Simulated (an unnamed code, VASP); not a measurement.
# Two plane-wave programs on SnO2

Contents of INCAR:

```
SYSTEM = SnO2
ALGO = Normal
EDIFF = 1E-6
EDIFFG = -0.008
ENCUT = 520
GGA = PS
IBRION = 2
ISIF = 2
ISMEAR = 0
KPAR = 2
LASPH = .TRUE.
LCHARG = .FALSE.
LREAL = .FALSE.
LWAVE = .FALSE.
NELM = 100
NSW = 60
PREC = Accurate
SIGMA = 0.02
```

Contents of KPOINTS:

```
k-points
0
G
  6 6 8
  0 0 0
```

Contents of POSCAR:

```
SnO2
1.0
    4.7684401840      0.0000000000      0.0000000000
    0.0000000000      4.7684401840      0.0000000000
    0.2891156129      0.0000000000      3.2123956984
Sn O
2 4
Direct
    0.5000000000      0.5000000000      0.5000000000
    0.0000000000      0.0000000000      0.0000000000
    0.1959874310      0.8082455622      0.4922183168
    0.8040125690      0.1917544378      0.5077816832
    0.3040125690      0.3082455622      0.0077816832
    0.6959874310      0.6917544378     -0.0077816832
```

Input for the unnamed code:

```yaml
crystal:
  lattice:
    - [4.768440184, 0.0, 0.0]
    - [0.0, 4.768440184, 0.0]
    - [0.2891156129, 0.0, 3.2123956984]
  atoms:
    - { symbol: Sn, position: [0.5, 0.5, 0.5] }
    - { symbol: Sn, position: [0.0, 0.0, 0.0] }
    - { symbol: O, position: [0.195987431, 0.8082455622, 0.4922183168] }
    - { symbol: O, position: [0.804012569, 0.1917544378, 0.5077816832] }
    - { symbol: O, position: [0.304012569, 0.3082455622, 0.0077816832] }
    - { symbol: O, position: [0.695987431, 0.6917544378, -0.0077816832] }
basis:
  ecutwfc: 420
kpoints:
  mp_grid: { grid: [6, 6, 8] }
hamiltonian:
  xc: pbesol
scf:
  occupations: { method: gaussian, width: 0.02 }
output:
  forces: true
  stress: true
  eigenvalues: true
relax:
  adjacent_minimum: "off"
  f_tol: 0.008
  max_steps: 40
```

Change from the starting cell: shear of c along a, cell held, atoms relaxed: +9.0 %.

Alike in both runs: task relaxation of the atoms; functional PBEsol; k mesh 6 × 6 × 8; occupations gaussian, width 0.02 eV; no spin polarisation.

|  | VASP | unnamed code |
| --- | --- | --- |
| version | VASP 6.6.1 | unnamed code |
| potentials or method | VASP PAW PBE potentials, release 64 (Sn_d, O) | scalar-relativistic, plane waves, PAW |
| plane-wave cutoff (eV) | 520 | 420 |
| valence electrons in the cell | 52 | 52 |

```csv
,VASP,unnamed code,unnamed code less VASP
"gap on the k mesh at the Fermi level, each at its own relaxed structure (eV)",0.86,0.87,+0.002
```

VASP's potentials were made for PBE, not for PBEsol. The unnamed code's warnings: stress scf threshold loose.
